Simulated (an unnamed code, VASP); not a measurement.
**RuRh2 in VASP and in the unnamed code**

File INCAR:

```
SYSTEM = RuRh2
  PREC = Accurate
  ENCUT = 600
  EDIFF = 1E-7
  ISMEAR = 0
  SIGMA = 0.1
  LREAL = .False.
  LASPH = .True.
  NELM = 100
  ALGO = Fast
  ISIF = 3
  LWAVE = .False.
  LCHARG = .False.
  GGA = PE
  IBRION = 2
  NSW = 100
  EDIFFG = -0.01
```

File KPOINTS:

```
regular mesh
0
Gamma
  12 12 18
  0 0 0
```

POSCAR

```
RuRh2
1.0
    4.3067963925      0.0000000000      0.0000000000
   -2.1533981963      3.7297950848      0.0000000000
    0.0000000000      0.0000000000      2.6696824057
Ru Rh
1 2
Direct
    0.0000000000      0.0000000000      0.0000000000
    0.3333333333      0.6666666667      0.5000000000
    0.6666666667      0.3333333333      0.5000000000
```

Input for the unnamed code:

```yaml
crystal:
  lattice:
    - [4.3067963925, 0.0, 0.0]
    - [-2.1533981963, 3.7297950848, 0.0]
    - [0.0, 0.0, 2.6696824057]
  atoms:
    - { symbol: Ru, position: [0.0, 0.0, 0.0] }
    - { symbol: Rh, position: [0.3333333333, 0.6666666667, 0.5] }
    - { symbol: Rh, position: [0.6666666667, 0.3333333333, 0.5] }
basis:
  ecutwfc: 420
kpoints:
  mp_grid: { grid: [12, 12, 18] }
hamiltonian:
  xc: pbe
scf:
  occupations: { method: gaussian, width: 0.1 }
output:
  forces: true
  stress: true
  eigenvalues: true
relax:
  adjacent_minimum: "off"
  f_tol: 0.01
  max_steps: 80
  cell: { stress_tol: 0.05 }
```

Alike in both runs: task relaxation of cell and atoms; functional PBE; k mesh 12 × 12 × 18; occupations gaussian, width 0.1 eV; no spin polarisation.

```csv
,VASP,unnamed code
version,VASP 6.6.1,unnamed code
potentials or method,"VASP PAW PBE potentials, release 64 (Ru_pv, Rh_pv)","scalar-relativistic, plane waves, PAW"
plane-wave cutoff (eV),600,420
valence electrons in the cell,44,50
```

|  | VASP | unnamed code | unnamed code less VASP |
| --- | --- | --- | --- |
| gap on the k mesh at the Fermi level, each at its own relaxed structure (eV) | none | none | - |
| relaxed volume (Å³/atom) | 14.25 | 14.25 | +0.006 |
| relaxed length of the cell vector where the two differ most in proportion (Å) | 2.646 | 2.647 | +0.0012 |

A gap of «none» marks a metal or a gap that the smearing closes. VASP's potentials hold 44 valence electrons a cell and the unnamed code's 50, so a difference there can come from the potentials and not from the codes.

Cost of the runs:

- unnamed code: 72 s of wall time on 1 thread of an Intel Xeon Platinum 8259CL (Skylake/Cascade Lake), started by `dft run input.yaml --threads 1 --pin off --max-ram 2560MiB --backend cpu --events-out ev --progress --plain --runs-dir out`.

Each run was timed once on a shared host, so it is rough. The unnamed code's time covers its whole relaxation, of 5 steps. The unnamed code was a development build. These times show the scale of the cost.
